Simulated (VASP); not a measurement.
ZrTeSe, 3 atoms in the cell. The cell holds a slab with vacuum, 3 atoms: a = 3.821 Å, b = 3.821 Å, c = 32.000 Å, α = 90.00°, β = 90.00°, γ = 120.00°. 

```yaml
Program: VASP 6.6.1
Task: single point
Functional: PBE
Dispersion: D3(BJ)
Potentials_or_basis: VASP PAW PBE potentials, release 64 (Zr_sv, Se, Te)
Cutoff: 400 eV
k_mesh: 6 × 6 × 1
Occupations: gaussian, width 0.1 eV
Spin: no spin polarisation
Dipole_correction: yes
Further_INCAR_settings: ALGO = Normal; EDIFF = 1e-06; NBANDS = 19; NELMDL = -8
```

Potentials or basis: VASP PAW PBE potentials, release 64 (Zr_sv, Se, Te).

Command:

```console
$ cat potpaw_PBE.64/Zr_sv/POTCAR potpaw_PBE.64/Se/POTCAR potpaw_PBE.64/Te/POTCAR > POTCAR
$ mpirun -np 1 vasp_std > vasp.out
```

Hardware: 1 thread of AMD EPYC 9R45 96-Core Processor (Zen 5), on a shared host.

Problem. How long does it take, and how much memory?

Solution. Wall time 62 s on 1 thread of AMD EPYC 9R45 96-Core Processor (Zen 5), on a shared host, peak memory 0.4 GiB. Counts: scf iterations 25, k points 7.
